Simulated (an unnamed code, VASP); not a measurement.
## One calculation of Ge, two programs

```
CELL_PARAMETERS angstrom
0.00000 2.81478 2.81478
2.81478 0.00000 2.81478
2.81478 2.81478 0.00000
ATOMIC_POSITIONS crystal
Ge 0.50000 0.50000 0.50000
Ge 0.75000 0.75000 0.75000
```

Alike in both runs: task single point; functional LDA; k mesh 10 × 10 × 10; occupations fermi-dirac, width 0.1 eV; no spin polarisation.

```csv
,VASP,unnamed code
version,VASP 6.6.1,unnamed code
potentials or method,"VASP PAW LDA potentials, release 64 (Ge_d), cutoff 520 eV","plane waves (420 eV) with PAW, scalar-relativistic"
valence electrons in the cell,28,28
```

VASP gave:

| Quantity | Value |
| --- | --- |
| pressure (GPa) | 0.0 |

Q: Estimate the unnamed code's values.

A: Pressure (GPa): -0.2.

LDA's correlation is that of Perdew and Zunger in VASP and of Perdew and Wang (1992) in the unnamed code.

Cost of the runs:

- unnamed code: 1.4 s of wall time on 2 threads of an Arm Neoverse V1, started by `dft run input.yaml --threads 2 --pin off --max-ram 5120MiB --backend cpu --events-out ev --progress --plain --runs-dir out`.

Each time is that of a single run on a shared host, so it is rough. A run may also have computed things that aren't shown. The unnamed code was a development build.
